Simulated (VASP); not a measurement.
# MgS (Immm) in VASP: notebook, part 2 of 2

VASP 6.6.1.

## (4) Relaxation of the atoms, PBE (strained cell)

INCAR

```
SYSTEM = MgS
PREC     = Accurate       ! precision mode
ENCUT    = 520            ! plane-wave cutoff, eV
EDIFF    = 1E-7           ! SCF threshold, eV
ISMEAR   = 0              ! smearing method
SIGMA    = 0.02           ! smearing width, eV
LREAL    = .False.        ! projectors in reciprocal space
LASPH    = .True.         ! aspherical terms in the spheres
NELM     = 120            ! most SCF steps
ALGO     = Normal         ! electronic algorithm
ISIF     = 2              ! what is computed and relaxed
LWAVE    = .False.        ! write WAVECAR
LCHARG   = .False.        ! write CHGCAR
GGA      = PE             ! functional
IBRION   = 2              ! ionic algorithm
NSW      = 60             ! ionic steps
EDIFFG   = -0.002         ! ionic threshold
GGA_COMPAT= .False.      
NELMIN   = 4
```

KPOINTS

```
regular mesh
0
Gamma
  6 6 6
  0 0 0
```

POSCAR

```
MgS
1.0
    0.0153319920      2.6259115188      2.6086880981
    2.6259115188      0.0153319920      2.6086880981
    2.6412435108      2.6412435108      0.0000000000
Mg S
1 1
Direct
    0.0000000000      0.0000000000      0.0000000000
    0.5000000000      0.5000000000      0.5000000000
```

Potentials or basis: VASP PAW PBE potentials, release 64 (Mg, S).

Launch:

```console
$ cat potpaw_PBE.64/Mg/POTCAR potpaw_PBE.64/S/POTCAR > POTCAR
$ mpirun -np 1 vasp_std > vasp.out
```

OUTCAR:

```text
SYSTEM = MgS
   PREC = Accurate
   ENCUT = 520
   EDIFF = 1E-7
   ISMEAR = 0
   LREAL = .False.
   LASPH = .True.
   NELM = 120
   ISIF = 2
   GGA = PE
   IBRION = 2
   NSW = 60
   EDIFFG = -0.002
   NELMIN = 4

 ion  position               nearest neighbor table
   1  0.000  0.000  0.000-   2 2.61   2 2.61   2 2.63   2 2.63   2 2.63   2 2.63
   2  0.500  0.500  0.500-   1 2.61   1 2.61   1 2.63   1 2.63   1 2.63   1 2.63

  LATTYP: Found a body centered orthorhombic cell.
 ALAT       =     3.6919169725
 B/A-ratio  =     1.0117460448
 C/A-ratio  =     1.4131889301

  Lattice vectors:

 A1 = (   2.6259115188,   0.0153319920,  -2.6086880981)
 A2 = (  -2.6259115188,  -0.0153319920,  -2.6086880981)
 A3 = (   0.0153319920,   2.6259115188,   2.6086880981)

Analysis of symmetry for initial positions (statically):
=====================================================================
 Subroutine PRICEL returns:
 Original cell was already a primitive cell.

 Routine SETGRP: Setting up the symmetry group for a
 body centered orthorhombic supercell.

 Subroutine GETGRP returns: Found  8 space group operations
 (whereof  8 operations were pure point group operations)
 out of a pool of  8 trial point group operations.

The static configuration has the point symmetry D_2h.

Analysis of symmetry for dynamics (positions and initial velocities):
=====================================================================
 Subroutine PRICEL returns:
 Original cell was already a primitive cell.

 Routine SETGRP: Setting up the symmetry group for a
 body centered orthorhombic supercell.

 Subroutine GETGRP returns: Found  8 space group operations
 (whereof  8 operations were pure point group operations)
 out of a pool of  8 trial point group operations.

The dynamic configuration has the point symmetry D_2h.

 Subroutine INISYM returns: Found  8 space group operations
 (whereof  8 operations are pure point group operations),
 and found     1 'primitive' translations

----------------------------------------------------------------------------------------

                                     Primitive cell

  volume of cell :      35.9747

  direct lattice vectors                    reciprocal lattice vectors
     0.015331992  2.625911519  2.608688098    -0.191528354  0.191528354  0.191667222
     2.625911519  0.015331992  2.608688098     0.191528354 -0.191528354  0.191667222
     2.641243511  2.641243511  0.000000000     0.189304772  0.189304772 -0.191667222

  length of vectors
     3.701472676  3.701472676  3.735282395     0.331817035  0.331817035  0.329255094

  position of ions in fractional coordinates (direct lattice)
     0.000000000  0.000000000  0.000000000
     0.500000000  0.500000000  0.500000000

  ion indices of the primitive-cell ions
   primitive index   ion index
                 1           1
                 2           2

----------------------------------------------------------------------------------------

 KPOINTS: regular mesh

Automatic generation of k-mesh.
 Grid dimensions read from file:
 generate k-points for:    6    6    6

[... 21 lines left out ...]
  0.166667  0.000000  0.000000      4.000000
  0.333333 -0.000000  0.000000      4.000000
  0.500000  0.000000  0.000000      2.000000
  0.166667  0.166667  0.000000      2.000000
  0.333333  0.166667  0.000000      4.000000
[... 16 lines left out ...]
 -0.166667  0.333333  0.166667      4.000000
  0.500000  0.500000  0.166667      4.000000
 [... further k-points ...]
   k-points           NKPTS =     46   k-points in BZ     NKDIM =     46   number of bands    NBANDS=      8
   number of dos      NEDOS =    301   number of ions     NIONS =      2
   total plane-waves  NPLWV =  21952
   dimension x,y,z NGX =    28 NGY =   28 NGZ =   28
   dimension x,y,z NGXF=    56 NGYF=   56 NGZF=   56
   ions per type =               1   1
   NGX,Y,Z   is equivalent  to a cutoff of  12.58, 12.58, 12.46 a.u.
   NGXF,Y,Z  is equivalent  to a cutoff of  25.15, 25.15, 24.92 a.u.
 SYSTEM =  MgS
   PREC   = accura    normal or accurate (medium, high low for compatibility)
   ISTART =      0    job   : 0-new  1-cont  2-samecut
   ICHARG =      2    charge: 1-file 2-atom 10-const
   ISPIN  =      1    spin polarized calculation?
   LNONCOLLINEAR =      F non collinear calculations
   LSORBIT =      F    spin-orbit coupling
   LASPH  =      T    aspherical Exc in radial PAW
   ENCUT  =  520.0 eV  38.22 Ry    6.18 a.u.   6.88  6.88  6.95*2*pi/ulx,y,z
   NELM   =    120;   NELMIN=  4; NELMDL= -5     # of ELM steps
   EDIFF  = 0.1E-06   stopping-criterion for ELM
   LREAL  =      F    real-space projection
   EDIFFG = -.2E-02   stopping-criterion for IOM
   NSW    =     60    number of steps for IOM
   IBRION =      2    ionic relax: 0-MD 1-quasi-New 2-CG
   NFREE  =      1    steps in history (QN), initial steepest desc. (CG)
   ISIF   =      2    stress and relaxation
   ISYM   =      2    0-nonsym 1-usesym 2-fastsym
   POTIM  = 0.5000    time-step for ionic-motion
   TEBEG  =    0.0;   TEEND  =   0.0 temperature during run
   PSTRESS=    0.0 pullay stress
   NELECT =       8.0000    total number of electrons
   NUPDOWN=      -1.0000    fix difference up-down
   EMIN   =  10.00;   EMAX   =-10.00  energy-range for DOS
   EFERMI =   0.00;   METHOD = LEGACY
   ISMEAR =     0;   SIGMA  =   0.02  broadening in eV -4-tet -1-fermi 0-gaus
   EFERMI_NEDOS =   21; number of points for ismear=-14 and -15
   IALGO  =     38    algorithm
   IMIX   =      4    mixing-type and parameters
     AMIX     =   0.40;   BMIX     =  1.00
     AMIX_MAG =   1.60;   BMIX_MAG =  1.00
  volume/ion in A,a.u.               =      17.99       121.38
  Fermi-wavevector in a.u.,A,eV,Ry     =   0.991834  1.874294 13.384523  0.983735
  Thomas-Fermi vector in A             =   2.123603
   LORBIT       =      0    0 simple, 1 ext, 2 COOP (PROOUT), +10 PAW based schemes
   GGA     = PE    functional components
   LHFCALC =     F    Hartree Fock is set to
   AEXX    =    0.0000 exact exchange contribution
   IVDW    =     0    specifies the selected vdW correction
   LEPSILON=     F    determine dielectric tensor
   LRPA    =     F    only Hartree local field effects (RPA)
 conjugate gradient relaxation of ions
 non-spin polarized calculation
 Gauss-broadening in eV      SIGMA  =   0.02
  energy-cutoff  :      520.00
  volume of cell :       35.97
 maximum number of plane-waves:       982
   NGX = 13   NGY = 13   NGZ = 13

 number of electron       8.0000001 magnetization

 Free energy of the ion-electron system (eV)
  ---------------------------------------------------
  ext. energy  EPLUGINS =         0.00000000
  ---------------------------------------------------
  free energy    TOTEN  =        -8.49862967 eV

  energy without entropy =       -8.49862967  energy(sigma->0) =       -8.49862967

 E-fermi :   3.7501     XC(G=0):  -9.6003

 val. band max:        3.6015278820   @ k =   0.0000   0.0000   0.0000
 cond. band min:       6.2410717075   @ k =   0.5000   0.5000   0.0000
 fundamental gap:      2.6395438255
 Fermi energy:         3.7500875570

 k-point     1 :       0.0000    0.0000    0.0000
  band No.  band energies     occupation
      1      -9.0075      2.00000
      2       3.4997      2.00000
      3       3.5206      2.00000
      4       3.6015      2.00000
      5       7.0819      0.00000
      6      11.3883      0.00000
      7      11.5533      0.00000
      8      11.5807      0.00000
[... 243 lines left out ...]
 k-point    24 :       0.5000    0.5000    0.1667
  band No.  band energies     occupation
      1      -7.4966      2.00000
      2      -0.2846      2.00000
      3       1.2433      2.00000
      4       2.1788      2.00000
      5       7.2130      0.00000
      6       9.1067      0.00000
      7      13.4470      0.00000
      8      13.7608      0.00000

 [... further k-points ...]

------------------------ aborting loop because EDIFF is reached ----------------------------------------

  FORCE on cell =-STRESS in cart. coord.  units (eV):
  Direction    XX          YY          ZZ          XY          YZ          ZX
  --------------------------------------------------------------------------------------
  -------------------------------------------------------------------------------------
  Total       -0.2023608     -0.2023608     -0.0660645     -0.1394397      0.0000000      0.0000000
  in kB       -9.0123805     -9.0123805     -2.9422630     -6.2101148      0.0000000      0.0000000
  external PRESSURE =      -6.9890080 kB  Pullay stress =       0.0000000 kB

 VOLUME and BASIS-vectors are now :
 -----------------------------------------------------------------------------
  energy-cutoff  :      520.00
  volume of cell :       35.97
      direct lattice vectors                 reciprocal lattice vectors
     0.015331992  2.625911519  2.608688098    -0.191528354  0.191528354  0.191667222
     2.625911519  0.015331992  2.608688098     0.191528354 -0.191528354  0.191667222
     2.641243511  2.641243511  0.000000000     0.189304772  0.189304772 -0.191667222

 POSITION                                       TOTAL-FORCE (eV/Angst)
 -----------------------------------------------------------------------------------
      0.00000      0.00000      0.00000        -0.000000      0.000000      0.000000
      2.64124      2.64124      2.60869         0.000000      0.000000     -0.000000
 -----------------------------------------------------------------------------------
    total drift:                                0.000000      0.000000      0.000000

  FREE ENERGIE OF THE ION-ELECTRON SYSTEM (eV)
  ---------------------------------------------------
  free  energy   TOTEN  =        -8.4986296684 eV

  energy  without entropy=       -8.4986296684  energy(sigma->0) =       -8.49862967

 reached required accuracy - stopping structural energy minimisation
```

Wall time 11 s (1 thread of Intel Xeon 8481C, shared host); peak memory 0.16 GiB.

What came out:

```yaml
Free_energy: -8.4986 eV
Pressure_after_relaxing: -0.7 GPa
Band_gap_on_the_k_mesh: 2.64 eV (least direct gap 3.48 eV)
```

Final structure:
```yaml
crystal:
  lattice:
    - [0.01533, 2.62591, 2.60869]
    - [2.62591, 0.01533, 2.60869]
    - [2.64124, 2.64124, 0.00000]
  atoms:
    - { symbol: Mg, position: [0.00000, 0.00000, 0.00000] }
    - { symbol: S, position: [0.50000, 0.50000, 0.50000] }
```

Levels at points of the mesh, in eV from the valence-band top:
```tsv
k point	band 1	band 2	band 3	band 4	band 5	band 6	band 7	band 8
(0.00, 0.00, 0.00)	-12.61	-0.10	-0.08	0.00	3.48	7.79	7.95	7.98
(0.50, 0.00, 0.00)	-11.34	-4.76	-0.68	-0.62	4.41	6.70	6.85	9.81
(0.50, 0.50, 0.00)	-10.99	-4.14	-1.79	-1.64	2.64	4.39	11.78	12.71
(0.00, 0.00, 0.50)	-11.37	-4.80	-0.61	-0.59	4.50	6.86	6.87	9.82
(0.50, 0.00, 0.50)	-11.01	-4.15	-1.72	-1.66	2.68	4.40	11.70	12.69
```

Caveat: the cell differs from its parent crystal (strained cell). A k mesh can miss the band edges.

## (5) Single point, PBE (strained cell)

INCAR

```
SYSTEM = MgS
PREC     = Accurate       ! precision mode
ENCUT    = 600            ! plane-wave cutoff, eV
EDIFF    = 1E-6           ! SCF threshold, eV
ISMEAR   = 0              ! smearing method
SIGMA    = 0.02           ! smearing width, eV
LREAL    = .FALSE.        ! projectors in reciprocal space
LASPH    = .TRUE.         ! aspherical terms in the spheres
NELM     = 120            ! most SCF steps
ALGO     = Normal         ! electronic algorithm
ISIF     = 2              ! what is computed and relaxed
LWAVE    = .FALSE.        ! write WAVECAR
LCHARG   = .FALSE.        ! write CHGCAR
GGA      = PE             ! functional
NBANDS   = 11             ! bands
GGA_COMPAT= .FALSE.
```

KPOINTS

```
Automatic mesh
0
G
  6 6 6
  0 0 0
```

POSCAR

```
MgS
1.0
    0.0153087713      2.6259347395      2.6091692526
    2.6259347395      0.0153087713      2.6091692526
    2.6412435108      2.6412435108      0.0000000000
Mg S
1 1
Direct
    0.0000000000      0.0000000000      0.0000000000
    0.5000000000      0.5000000000      0.5000000000
```

Launch:

```console
$ cat potpaw_PBE.64/Mg/POTCAR potpaw_PBE.64/S/POTCAR > POTCAR
$ mpirun -np 1 vasp_std > vasp.out
```

It took 20 s on 1 thread of Intel Xeon (Emerald Rapids), shared host; peak memory 0.18 GiB.

The run converged. Its results:

| Item | Value |
| --- | --- |
| Free energy | -8.4990 eV |
| Pressure | -0.7 GPa |
| Band gap on the k mesh | 2.64 eV (least direct gap 3.48 eV) |

Stress tensor (GPa, compression positive):
```
-0.89 -0.62  0.00
-0.62 -0.89  0.00
 0.00  0.00 -0.30
```

Levels at points of the mesh, in eV from the valence-band top:
```
           k point  band 1  band 2  band 3  band 4  band 5  band 6  band 7  band 8
(0.00, 0.00, 0.00)  -12.61   -0.10   -0.08    0.00    3.48    7.79    7.95    7.98
(0.50, 0.00, 0.00)  -11.34   -4.76   -0.68   -0.62    4.41    6.71    6.85    9.81
(0.50, 0.50, 0.00)  -10.99   -4.14   -1.79   -1.64    2.64    4.39   11.78   12.71
(0.00, 0.00, 0.50)  -11.37   -4.80   -0.61   -0.59    4.50    6.86    6.87    9.82
(0.50, 0.00, 0.50)  -11.01   -4.15   -1.71   -1.66    2.68    4.40   11.70   12.68
```

Caveat: the cell differs from its parent crystal (strained cell). A k mesh can miss the band edges.

## (6) Overview

```csv
task,cell,cutoff (eV),gap on the mesh (eV),pressure (GPa)
single point,"a = 3.701, b = 3.701, c = 3.735 Å, angles 59.7, 59.7, 59.8°, 2 atoms",600,2.64,-0.6
relaxation of the atoms,"atoms relaxed from a = 3.701, b = 3.701, c = 3.735 Å, angles 59.7, 59.7, 59.8°, 2 atoms",520,2.64,-0.7
single point,"a = 3.702, b = 3.702, c = 3.735 Å, angles 59.7, 59.7, 59.8°, 2 atoms",600,2.64,-0.7
```

Alike in all rows: level PBE; potentials or basis VASP PAW PBE potentials, release 64 (Mg, S); no spin polarisation; k mesh 6 × 6 × 6; smearing gaussian 0.02 eV.

Absolute energies hang on the potentials; compare differences alone.
